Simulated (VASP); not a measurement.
Here is a VASP 6.6.1 calculation.

File INCAR:

```
SYSTEM = LiMg
  PREC = Accurate
  ENCUT = 750
  EDIFF = 1E-6
  ISMEAR = 1
  SIGMA = 0.15
  LREAL = .FALSE.
  LASPH = .TRUE.
  NELM = 120
  ALGO = Normal
  ISIF = 2
  LWAVE = .FALSE.
  LCHARG = .FALSE.
  GGA = CA
  NBANDS = 16
  GGA_COMPAT = .FALSE.
```

KPOINTS

```
Automatic mesh
0
G
  8 8 2
  0 0 0
```

POSCAR

```
LiMg
1.0
    3.1147480000      0.0000000000      0.0000000000
   -1.5573740000      2.6974510000      0.0000000000
    0.0000000000      0.0000000000     15.1688280000
Li Mg
3 3
Direct
    0.3333333333      0.6666666667      0.8306260000
    0.0000000000      0.0000000000      0.6681340000
    0.3333333333      0.6666666667      0.1667760000
    0.0000000000      0.0000000000      0.0015730000
    0.3333333333      0.6666666667      0.5025340000
    0.0000000000      0.0000000000      0.3303550000
```

Potentials or basis: VASP PAW LDA potentials, release 64 (Li_sv, Mg).

Run with:

```sh
$ cat potpaw_LDA.64/Li_sv/POTCAR potpaw_LDA.64/Mg/POTCAR > POTCAR
$ mpirun -np 1 vasp_std > vasp.out
```

Problem. Predict the largest force.

Solution. 0.087 eV/Å.

Problem. Predict the band gap on the k mesh.

Solution. Zero (an odd number of electrons rules out a gap without spin polarisation).

Forces on the atoms (eV/Å):
```
Li   0.000  0.000  0.073
Li   0.000  0.000 -0.087
Li   0.000  0.000  0.038
Mg   0.000  0.000 -0.055
Mg   0.000  0.000 -0.012
Mg   0.000  0.000  0.043
```

Cost: the LDA single point behind this (6 atoms in its input) needed 80 s (wall time) on one MPI rank of Intel Xeon (Emerald Rapids). The host was shared with other jobs.
